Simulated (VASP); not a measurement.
# W (Im-3m) in VASP: single point with PBE

Aim: the single point of W with PBE.

Everything below comes from runs of VASP 6.6.1. Logs are shortened: lines on timing, memory, paths and dates and some standing lists are left out, and cuts for length are marked.

### 1 The cell of the first run

Symmetry: Im-3m, No. 229, cubic system. The conventional cell has a = 3.184 Å, b = 3.184 Å, c = 3.184 Å, α = 90.00°, β = 90.00°, γ = 90.00°. Within 3.6 Å of W (site symmetry m-3m) lie 14 W at 2.76 to 3.18 Å.

### 2 Single point, PBE

Contents of INCAR:

```
PREC = Accurate
ENCUT = 500
EDIFF = 1E-6
ISMEAR = 0
SIGMA = 0.1
LREAL = False
LASPH = True
NELM = 120
ALGO = Normal
ISIF = 2
LWAVE = False
LCHARG = False
GGA = PE
NBANDS = 13
GGA_COMPAT = False
```

Contents of KPOINTS:

```
regular mesh
0
Gamma
  18 18 18
```

Contents of POSCAR:

```
W
1.0
   -1.5918580606      1.5918580606      1.5918580606
    1.5918580606     -1.5918580606      1.5918580606
    1.5918580606      1.5918580606     -1.5918580606
W
1
Direct
    0.0000000000      0.0000000000      0.0000000000
```

Potentials or basis: VASP PAW PBE potentials, release 64 (W_sv).

Run with:

```console
$ cat potpaw_PBE.64/W_sv/POTCAR > POTCAR
$ mpirun -np 1 vasp_std > vasp.out
```

OUTCAR:

```text
PREC = Accurate
   ENCUT = 500
   EDIFF = 1E-6
   ISMEAR = 0
   LREAL = False
   LASPH = True
   NELM = 120
   ISIF = 2
   GGA = PE

 ion  position               nearest neighbor table
   1  0.000  0.000  0.000-

  LATTYP: Found a body centered cubic cell.
 ALAT       =     3.1837161212

  Lattice vectors:

 A1 = (  -1.5918580606,   1.5918580606,   1.5918580606)
 A2 = (   1.5918580606,  -1.5918580606,   1.5918580606)
 A3 = (   1.5918580606,   1.5918580606,  -1.5918580606)

Analysis of symmetry for initial positions (statically):
=====================================================================
 Subroutine PRICEL returns:
 Original cell was already a primitive cell.

 Routine SETGRP: Setting up the symmetry group for a
 body centered cubic supercell.

 Subroutine GETGRP returns: Found 48 space group operations
 (whereof 48 operations were pure point group operations)
 out of a pool of 48 trial point group operations.

The static configuration has the point symmetry O_h .

Analysis of symmetry for dynamics (positions and initial velocities):
=====================================================================
 Subroutine PRICEL returns:
 Original cell was already a primitive cell.

 Routine SETGRP: Setting up the symmetry group for a
 body centered cubic supercell.

 Subroutine GETGRP returns: Found 48 space group operations
 (whereof 48 operations were pure point group operations)
 out of a pool of 48 trial point group operations.

The dynamic configuration has the point symmetry O_h .

 Subroutine INISYM returns: Found 48 space group operations
 (whereof 48 operations are pure point group operations),
 and found     1 'primitive' translations

----------------------------------------------------------------------------------------

                                     Primitive cell

  volume of cell :      16.1352

  direct lattice vectors                    reciprocal lattice vectors
    -1.591858061  1.591858061  1.591858061     0.000000000  0.314098356  0.314098356
     1.591858061 -1.591858061  1.591858061     0.314098356  0.000000000  0.314098356
     1.591858061  1.591858061 -1.591858061     0.314098356  0.314098356  0.000000000

  length of vectors
     2.757179039  2.757179039  2.757179039     0.444202155  0.444202155  0.444202155

  position of ions in fractional coordinates (direct lattice)
     0.000000000  0.000000000  0.000000000

  ion indices of the primitive-cell ions
   primitive index   ion index
                 1           1

----------------------------------------------------------------------------------------

 KPOINTS: regular mesh

Automatic generation of k-mesh.
 Grid dimensions read from file:
 generate k-points for:   18   18   18

 Generating k-lattice:

  Cartesian coordinates                     Fractional coordinates (reciprocal lattice)
     0.000000000  0.017449909  0.017449909     0.055555556  0.000000000  0.000000000
     0.017449909  0.000000000  0.017449909     0.000000000  0.055555556  0.000000000
     0.017449909  0.017449909  0.000000000     0.000000000  0.000000000  0.055555556

  Length of vectors
     0.024677898  0.024677898  0.024677898

  Shift w.r.t. Gamma in fractional coordinates (k-lattice)
     0.000000000  0.000000000  0.000000000

 Subroutine IBZKPT returns following result:
 ===========================================

 Found    195 irreducible k-points:

 Following reciprocal coordinates:
            Coordinates               Weight
  0.000000  0.000000  0.000000      1.000000
  0.055556  0.000000  0.000000     12.000000
  0.111111  0.000000  0.000000     12.000000
  0.166667  0.000000  0.000000     12.000000
  0.222222  0.000000  0.000000     12.000000
  0.277778  0.000000  0.000000     12.000000
[... 16 lines left out ...]
  0.333333  0.111111  0.000000     48.000000
  0.388889  0.111111  0.000000     48.000000
 [... further k-points ...]
   k-points           NKPTS =    195   k-points in BZ     NKDIM =    195   number of bands    NBANDS=     13
   number of dos      NEDOS =    301   number of ions     NIONS =      1
   total plane-waves  NPLWV =   8000
   dimension x,y,z NGX =    20 NGY =   20 NGZ =   20
   dimension x,y,z NGXF=    40 NGYF=   40 NGZF=   40
   ions per type =               1
   NGX,Y,Z   is equivalent  to a cutoff of  12.06, 12.06, 12.06 a.u.
   NGXF,Y,Z  is equivalent  to a cutoff of  24.12, 24.12, 24.12 a.u.
 SYSTEM =  unknown system
   PREC   = accura    normal or accurate (medium, high low for compatibility)
   ISTART =      0    job   : 0-new  1-cont  2-samecut
   ICHARG =      2    charge: 1-file 2-atom 10-const
   ISPIN  =      1    spin polarized calculation?
   LNONCOLLINEAR =      F non collinear calculations
   LSORBIT =      F    spin-orbit coupling
   LASPH  =      T    aspherical Exc in radial PAW
   ENCUT  =  500.0 eV  36.75 Ry    6.06 a.u.   5.03  5.03  5.03*2*pi/ulx,y,z
   NELM   =    120;   NELMIN=  2; NELMDL= -5     # of ELM steps
   EDIFF  = 0.1E-05   stopping-criterion for ELM
   LREAL  =      F    real-space projection
   EDIFFG = 0.1E-04   stopping-criterion for IOM
   NSW    =      0    number of steps for IOM
   IBRION =     -1    ionic relax: 0-MD 1-quasi-New 2-CG
   NFREE  =      0    steps in history (QN), initial steepest desc. (CG)
   ISIF   =      2    stress and relaxation
   ISYM   =      2    0-nonsym 1-usesym 2-fastsym
   POTIM  = 0.5000    time-step for ionic-motion
   TEBEG  =    0.0;   TEEND  =   0.0 temperature during run
   PSTRESS=    0.0 pullay stress
   NELECT =      14.0000    total number of electrons
   NUPDOWN=      -1.0000    fix difference up-down
   EMIN   =  10.00;   EMAX   =-10.00  energy-range for DOS
   EFERMI =   0.00;   METHOD = LEGACY
   ISMEAR =     0;   SIGMA  =   0.10  broadening in eV -4-tet -1-fermi 0-gaus
   EFERMI_NEDOS =   21; number of points for ismear=-14 and -15
   IALGO  =     38    algorithm
   IMIX   =      4    mixing-type and parameters
     AMIX     =   0.40;   BMIX     =  1.00
     AMIX_MAG =   1.60;   BMIX_MAG =  1.00
  volume/ion in A,a.u.               =      16.14       108.89
  Fermi-wavevector in a.u.,A,eV,Ry     =   1.561444  2.950702 33.172479  2.438108
  Thomas-Fermi vector in A             =   2.664509
   LORBIT       =      0    0 simple, 1 ext, 2 COOP (PROOUT), +10 PAW based schemes
   GGA     = PE    functional components
   LHFCALC =     F    Hartree Fock is set to
   AEXX    =    0.0000 exact exchange contribution
   IVDW    =     0    specifies the selected vdW correction
   LEPSILON=     F    determine dielectric tensor
   LRPA    =     F    only Hartree local field effects (RPA)
 non-spin polarized calculation
 Gauss-broadening in eV      SIGMA  =   0.10
  energy-cutoff  :      500.00
  volume of cell :       16.14
 maximum number of plane-waves:       420
   NGX =  9   NGY =  9   NGZ =  9

 number of electron      14.0000000 magnetization

 Free energy of the ion-electron system (eV)
  ---------------------------------------------------
  ext. energy  EPLUGINS =         0.00000000
  ---------------------------------------------------
  free energy    TOTEN  =       -12.95107999 eV

  energy without entropy =      -12.94750700  energy(sigma->0) =      -12.94929350

 E-fermi :  11.1874     XC(G=0): -13.5400

 val. band max:       11.1832962045   @ k =  -0.2778   0.3333   0.2222
 cond. band min:      11.1995624232   @ k =   0.5000   0.5000   0.2222
 fundamental gap:      0.0162662187
 Fermi energy:        11.1874328565

 k-point     1 :       0.0000    0.0000    0.0000
  band No.  band energies     occupation
      1     -63.0132      2.00000
      2     -26.6011      2.00000
      3     -26.6011      2.00000
      4     -26.6011      2.00000
      5       1.6497      2.00000
      6       9.9916      2.00000
      7       9.9916      2.00000
      8       9.9916      2.00000
      9      13.4104      0.00000
     10      13.4104      0.00000
     11      25.6647      0.00000
     12      25.6647      0.00000
     13      25.6647      0.00000

 k-point     2 :       0.0556    0.0000    0.0000
  band No.  band energies     occupation
      1     -63.0096      2.00000
      2     -26.6407      2.00000
      3     -26.6135      2.00000
      4     -26.6013      2.00000
      5       1.7964      2.00000
      6       9.9023      2.00000
      7       9.9718      2.00000
      8      10.1325      2.00000
      9      13.2668      0.00000
     10      13.4113      0.00000
     11      25.7901      0.00000
     12      25.9146      0.00000
     13      26.0227      0.00000

 k-point     3 :       0.1111    0.0000    0.0000
  band No.  band energies     occupation
      1     -62.9989      2.00000
      2     -26.7534      2.00000
      3     -26.6490      2.00000
      4     -26.6018      2.00000
      5       2.2207      2.00000
      6       9.6556      2.00000
      7       9.8859      2.00000
      8      10.5511      2.00000
      9      12.9584      0.00000
     10      13.4209      0.00000
     11      26.1032      0.00000
     12      26.6414      0.00000
     13      26.9346      0.00000

 k-point     4 :       0.1667    0.0000    0.0000
  band No.  band energies     occupation
      1     -62.9825      2.00000
      2     -26.9229      2.00000
      3     -26.7030      2.00000
      4     -26.6026      2.00000
      5       2.8713      2.00000
      6       9.3034      2.00000
      7       9.6911      2.00000
      8      11.2330      0.51914
      9      12.7300      0.00000
     10      13.4565      0.00000
     11      26.3721      0.00000
     12      27.7877      0.00000
     13      27.8970      0.00000

 k-point     5 :       0.2222    0.0000    0.0000
  band No.  band energies     occupation
      1     -62.9623      2.00000
      2     -27.1259      2.00000
      3     -26.7684      2.00000
      4     -26.6036      2.00000
      5       3.6476      2.00000
      6       8.9067      2.00000
      7       9.4469      2.00000
      8      12.1530      0.00000
      9      12.7234      0.00000
     10      13.5360      0.00000
     11      26.1833      0.00000
     12      27.9649      0.00000
     13      29.2816      0.00000
[... 257 lines left out ...]
 k-point    22 :       0.2778    0.1111    0.0000
  band No.  band energies     occupation
      1     -62.9150      2.00000
      2     -27.5274      2.00000
      3     -26.9253      2.00000
      4     -26.6575      2.00000
      5       5.2650      2.00000
      6       8.2201      2.00000
      7       9.2283      2.00000
      8      12.8210      0.00000
      9      14.1116      0.00000
     10      15.1763      0.00000
     11      24.2572      0.00000
     12      25.6848      0.00000
     13      30.0232      0.00000

 k-point    23 :       0.3333    0.1111    0.0000
  band No.  band energies     occupation
      1     -62.8995      2.00000
      2     -27.6572      2.00000
      3     -26.9885      2.00000
      4     -26.6597      2.00000
      5       5.4474      2.00000
      6       7.9935      2.00000
      7       9.8630      2.00000
      8      13.0950      0.00000
      9      14.2491      0.00000
     10      16.4439      0.00000
     11      22.9930      0.00000
     12      24.4132      0.00000
     13      28.7473      0.00000

 k-point    24 :       0.3889    0.1111    0.0000
  band No.  band energies     occupation
      1     -62.8892      2.00000
      2     -27.7406      2.00000
      3     -27.0299      2.00000
      4     -26.6610      2.00000
      5       5.4550      2.00000
      6       7.8546      2.00000
      7      10.5750      2.00000
      8      13.1764      0.00000
      9      14.4706      0.00000
     10      17.4635      0.00000
     11      21.8627      0.00000
     12      23.6646      0.00000
     13      27.7455      0.00000

 [... further k-points ...]

------------------------ aborting loop because EDIFF is reached ----------------------------------------

  FORCE on cell =-STRESS in cart. coord.  units (eV):
  Direction    XX          YY          ZZ          XY          YZ          ZX
  --------------------------------------------------------------------------------------
  -------------------------------------------------------------------------------------
  Total        0.0433484      0.0433484      0.0433484      0.0000000      0.0000000      0.0000000
  in kB        4.3043851      4.3043851      4.3043851      0.0000000      0.0000000      0.0000000
  external PRESSURE =       4.3043851 kB  Pullay stress =       0.0000000 kB

 VOLUME and BASIS-vectors are now :
 -----------------------------------------------------------------------------
  energy-cutoff  :      500.00
  volume of cell :       16.14
      direct lattice vectors                 reciprocal lattice vectors
    -1.591858061  1.591858061  1.591858061     0.000000000  0.314098356  0.314098356
     1.591858061 -1.591858061  1.591858061     0.314098356  0.000000000  0.314098356
     1.591858061  1.591858061 -1.591858061     0.314098356  0.314098356  0.000000000

 POSITION                                       TOTAL-FORCE (eV/Angst)
 -----------------------------------------------------------------------------------
      0.00000      0.00000      0.00000        -0.000000      0.000000      0.000000
 -----------------------------------------------------------------------------------
    total drift:                                0.000000     -0.000000      0.000000

  FREE ENERGIE OF THE ION-ELECTRON SYSTEM (eV)
  ---------------------------------------------------
  free  energy   TOTEN  =       -12.9510799918 eV

  energy  without entropy=      -12.9475070022  energy(sigma->0) =      -12.94929350
```

Wall time 24 s (1 thread of Intel Xeon (Emerald Rapids), shared host); peak memory 0.15 GiB.

What came out:

- Free energy: -12.9511 eV
- Pressure: 0.4 GPa
- Band gap on the k mesh: zero (bands 7 and 8 overlap by 6.24 eV)

Caveat: spin-orbit coupling is left out, which moves the levels of the heavy elements.
